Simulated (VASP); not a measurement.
Input of a VASP 6.6.1 run:

INCAR

```
SYSTEM = Sb2TeH2
PREC = Accurate ; ENCUT = 400
EDIFF = 1E-6 ; ISMEAR = 0
SIGMA = 0.1 ; LREAL = .FALSE.
LASPH = .TRUE. ; NELM = 120
ALGO = Normal ; ISIF = 2
LWAVE = .FALSE. ; LCHARG = .TRUE.
GGA = PE ; LELF = .TRUE.
LVHAR = .TRUE. ; NBANDS = 17
GGA_COMPAT = .FALSE.
```

Contents of KPOINTS:

```
Automatic mesh
0
G
  4 4 3
  0 0 0
```

POSCAR

```
Sb2TeH2
1.0
    2.3722730000      4.1006110000     -0.0018050000
   -2.3816230000      4.1060090000     -0.0048750000
    0.0032830000     -0.0041250000      5.0911250000
Sb H Te
2 2 1
Direct
    0.3294578659      0.3273831716      0.4792236813
    0.6443448222      0.6789554781      0.5327926441
    0.2844037170      0.2930286790      0.1494311893
    0.6574083907      0.6490045028      0.8735533932
    0.0125667965      0.0125856171      0.0022305557
```

Potentials or basis: VASP PAW PBE potentials, release 64 (Sb, H, Te).

Command:

```console
$ cat potpaw_PBE.64/Sb/POTCAR potpaw_PBE.64/H/POTCAR potpaw_PBE.64/Te/POTCAR > POTCAR
$ mpirun -np 1 vasp_std > vasp.out
```

Estimate the largest force.

0.915 eV/Å.

Predict the pressure.

9.2 GPa.

Stress tensor (GPa, compression positive):
```
12.62 -2.12  0.81
-2.12 12.93  0.09
 0.81  0.09  2.18
```

Caveat: the k points lie up to 0.41 Å⁻¹ apart, too coarse for converged energies and pressures of a metal.

Timing: the PBE single point behind this (5 atoms in its input) took 56 s of wall time on one MPI rank of Intel Xeon 8481C. The host was shared with other jobs.
